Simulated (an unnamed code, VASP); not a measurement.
## InSe: VASP beside the unnamed code

```
CELL_PARAMETERS angstrom
4.00000 0.00000 0.00000
-2.00000 3.46410 0.00000
0.00000 0.00000 84.48000
ATOMIC_POSITIONS crystal
Se 0.33333 0.66667 0.11157
Se 0.33333 0.66667 0.17362
Se 0.00000 0.00000 0.20724
Se 0.00000 0.00000 0.26934
Se 0.66667 0.33333 0.30289
Se 0.66667 0.33333 0.36499
Se 0.33333 0.66667 0.39857
Se 0.33333 0.66667 0.46061
In 0.00000 0.00000 0.12634
In 0.00000 0.00000 0.15880
In 0.66667 0.33333 0.22205
In 0.66667 0.33333 0.25452
In 0.33333 0.66667 0.31770
In 0.33333 0.66667 0.35017
In 0.00000 0.00000 0.41339
In 0.00000 0.00000 0.44584
```

Alike in both runs: task single point; functional PBE; k mesh 9 × 9 × 1; occupations gaussian, width 0.01 eV; no spin polarisation.

|  | VASP | unnamed code |
| --- | --- | --- |
| version | VASP 6.6.1 | unnamed code |
| potentials or method | VASP PAW PBE potentials, release 64 (Se, In_d) | scalar-relativistic, plane waves, PAW |
| plane-wave cutoff (eV) | 400 | 420 |
| valence electrons in the cell | 152 | 232 |

|  | VASP | unnamed code | unnamed code less VASP |
| --- | --- | --- | --- |
| gap on the k mesh at the Fermi level (eV) | 0.65 | 0.67 | +0.013 |
| least direct gap on the mesh (eV) | 0.69 | 0.70 | +0.011 |

VASP's potentials hold 152 valence electrons a cell and the unnamed code's 232, so a difference there can come from the potentials and not from the codes. The unnamed code's warnings: xc potential rough in thin density.

Cost of the runs:

- unnamed code: 74 s of wall time on 8 threads of an Intel Xeon Platinum 8488C (Sapphire Rapids), started by `dft run input.yaml --threads 8 --pin off --max-ram 24576MiB --backend cpu --events-out ev --progress --plain --runs-dir out`.

Each run was timed once on a shared host, so it is rough. A time includes anything else that the run computed. The unnamed code was a development build. These times show the scale of the cost.
